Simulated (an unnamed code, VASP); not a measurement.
## BiH4: VASP beside the unnamed code

```xyz
5
Lattice="3.2044 0.0000 0.0000 -1.6022 2.7751 0.0000 0.0000 0.0000 4.9929" Properties=species:S:1:pos:R:3 pbc="T T T"
Bi    0.0000    0.0000    0.0000
H     1.6022    0.0000    2.4965
H    -0.8011    1.3875    2.4965
H     0.8011    1.3875    2.4965
H     0.0000    0.0000    2.4965
```

Alike in both runs: task relaxation of cell and atoms; functional PBE; k mesh 15 × 15 × 8; occupations gaussian, width 0.1 eV; no spin polarisation.

```csv
,VASP,unnamed code
version,VASP 6.6.1,unnamed code
potentials or method,"VASP PAW PBE potentials, release 64 (Bi_d, H), cutoff 600 eV","scalar-relativistic, plane waves, PAW"
valence electrons in the cell,19,19
```

VASP gave:

* gap on the k mesh at the Fermi level, each at its own relaxed structure (eV): none
* relaxed volume (Å³/atom): 10.53
* relaxed cell length with the largest relative difference (Å): 6.339

Task: What did the unnamed code give for the same quantities?

Result: gap on the k mesh at the Fermi level, each at its own relaxed structure (eV): none; relaxed volume (Å³/atom): 10.92; relaxed cell length with the largest relative difference (Å): 6.571.

A gap of «none» marks a metal or a gap that the smearing closes.

Neither program's run includes spin-orbit coupling. Noted on VASP's run: the volume moved by over 15 %.

Cost of the runs:

|  | VASP | unnamed code |
| --- | --- | --- |
| wall time | not given | 109 s |
| run on | 1 core | 1 thread |
| processor | virtual AMD Turin | Arm Neoverse V1 |
| launch command | `mpirun -np 1 vasp_std > vasp.out` | `dft run input.yaml --threads 1 --pin off --max-ram 2048MiB --backend cpu --events-out ev --progress --plain --runs-dir out` |

Each run was timed once on a shared host, so it is rough. The unnamed code's time covers its whole relaxation, of 18 steps. The unnamed code was a development build.
